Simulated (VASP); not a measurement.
C62O (a cell with a defect), 63 atoms in the cell. The cell holds a defect, 63 atoms: a = 7.108 Å, b = 7.108 Å, c = 7.108 Å, α = 90.00°, β = 90.00°, γ = 90.00°. 

| Item | Value |
| --- | --- |
| Program | VASP 6.6.1 |
| Task | single point |
| Functional | PBEsol |
| Potentials or basis | VASP PAW PBE potentials, release 64 (C, O) |
| Cutoff | 520 eV |
| k mesh | 1 × 1 × 1, shifted |
| Occupations | fermi-dirac, width 0.05 eV |
| Spin | collinear spin |
| Dipole correction | no |
| Charge | 1 |
| Further INCAR settings | LREAL = Auto; ALGO = Normal; EDIFF = 1e-06; NBANDS = 168; ISYM = 0; NELECT = 253.0 |

Potentials or basis: VASP PAW PBE potentials, release 64 (C, O).

The run is started by

```sh
$ cat potpaw_PBE.64/C/POTCAR potpaw_PBE.64/O/POTCAR > POTCAR
$ mpirun -np 1 vasp_std > vasp.out
```

Hardware: 1 thread of Intel(R) Xeon(R) Processor (Emerald Rapids) (shared host).

Question: How long does it take, and how much memory?

Answer: Run time: 16 min on 1 thread of Intel(R) Xeon(R) Processor (Emerald Rapids), with other jobs on the host, peak memory 0.68 GiB. Counts: scf iterations 16, k points 4.
